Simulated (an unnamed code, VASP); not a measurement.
## N in VASP and in the unnamed code

File POSCAR:

```
N
1.0
    4.1672328106      0.0000000000      0.0000000000
   -2.0836164053      3.6089294775      0.0000000000
    0.0000000000      0.0000000000      7.0060035100
N
4
Direct
    0.6666666667      0.3333333333      0.6710699600
    0.6666666667      0.3333333333      0.8289300400
    0.3333333333      0.6666666667      0.1710699600
    0.3333333333      0.6666666667      0.3289300400
```

The input INCAR.step1:

```
SYSTEM = N
PREC = Accurate
ENCUT = 520
ISMEAR = -1
SIGMA = 0.05
LREAL = .False.
LASPH = .True.
NELM = 80
NBANDS = 18
GGA = PE
ALGO = Normal
EDIFF = 1E-4
LWAVE = .True.
LCHARG = .False.
```

Contents of INCAR.step2:

```
SYSTEM = N
PREC = Accurate
ENCUT = 520
EDIFF = 1E-7
ISMEAR = -1
SIGMA = 0.05
LREAL = .False.
LASPH = .True.
NELM = 80
ALGO = Normal
ISIF = 2
LWAVE = .False.
LCHARG = .False.
METAGGA = R2SCAN
LMIXTAU = .True.
NBANDS = 18
ISTART = 1
```

KPOINTS

```
Automatic mesh
0
Gamma
  4 4 2
  0 0 0
```

File input.yaml:

```yaml
crystal:
  lattice:
    - [4.1672328106, 0.0, 0.0]
    - [-2.0836164053, 3.6089294775, 0.0]
    - [0.0, 0.0, 7.00600351]
  atoms:
    - { symbol: "N", position: [0.6666666667, 0.3333333333, 0.67106996] }
    - { symbol: "N", position: [0.6666666667, 0.3333333333, 0.82893004] }
    - { symbol: "N", position: [0.3333333333, 0.6666666667, 0.17106996] }
    - { symbol: "N", position: [0.3333333333, 0.6666666667, 0.32893004] }
hamiltonian:
  xc: r2scan
  pseudopotentials: { kind: paw }
kpoints:
  mp_grid: { grid: [4, 4, 2] }
  band_path:
    path:
      - [[0.0, 0.0, 0.0], [0.5, 0.0, 0.0], [0.3333333333, 0.3333333333, 0.0], [0.0, 0.0, 0.0], [0.0, 0.0, 0.5], [0.5, 0.0, 0.5], [0.3333333333, 0.3333333333, 0.5], [0.0, 0.0, 0.5]]
      - [[0.5, 0.0, 0.5], [0.5, 0.0, 0.0]]
      - [[0.3333333333, 0.3333333333, 0.0], [0.3333333333, 0.3333333333, 0.5]]
    npoints: 14
scf:
  occupations: { method: fermi_dirac, width: 0.05 }
  n_extra_bands: 10
output:
  forces: true
  stress: true
  eigenvalues: true
  fatbands: false
  write_density: true
  write_potential: true
  elf: true
  volumetric_format: npy
```

Alike in both runs: functional r2SCAN; k mesh 4 × 4 × 2; occupations fermi-dirac, width 0.05 eV; no spin polarisation.

```csv
,VASP,unnamed code
version,VASP 6.6.1,unnamed code
potentials or method,"VASP PAW PBE potentials, release 64 (N)",unnamed-code PAW
plane-wave cutoff (eV),520,500
valence electrons in the cell,20,20
task,single point,band structure
```

VASP gave:

* gap on the k mesh at the Fermi level (eV): 7.80
* least direct gap on the mesh (eV): 8.02
* pressure (GPa): 0.0
* traceless stress, the component that is largest in VASP (GPa): 0.50
* rms of the force components (eV/Å): 0.099

Q: Estimate the unnamed code's values.

A: gap on the k mesh at the Fermi level (eV): 7.84; least direct gap on the mesh (eV): 8.05; pressure (GPa): -1.9; traceless stress, the component that is largest in VASP (GPa): -3.92; rms of the force components (eV/Å): 1.046.

VASP's potentials were made for PBE, not for r2SCAN. Atom by atom the forces differ by 1.145 eV/Å (rms over components). One of these differences is far larger than is usual between the two programs; its cause wasn't traced.

The k mesh is coarse, so the values compare programs but aren't converged. Noted on VASP's run: the standard files for N, O and F lose accuracy on very short bonds. Noted on the unnamed code's run: the k mesh misses the band edges, so the gap on the mesh is wider than the one along the path.

Time and hardware:

- unnamed code: 7.1 s of wall time on 2 threads of an Arm Neoverse V1, started by `dft run input.yaml --threads 2 --pin off --max-ram 5632MiB --backend cpu --events-out ev --progress --plain --runs-dir out`.

Each run was timed once on a host shared with other jobs, which can slow it. A time includes anything else that the run computed. The unnamed code was a development build.
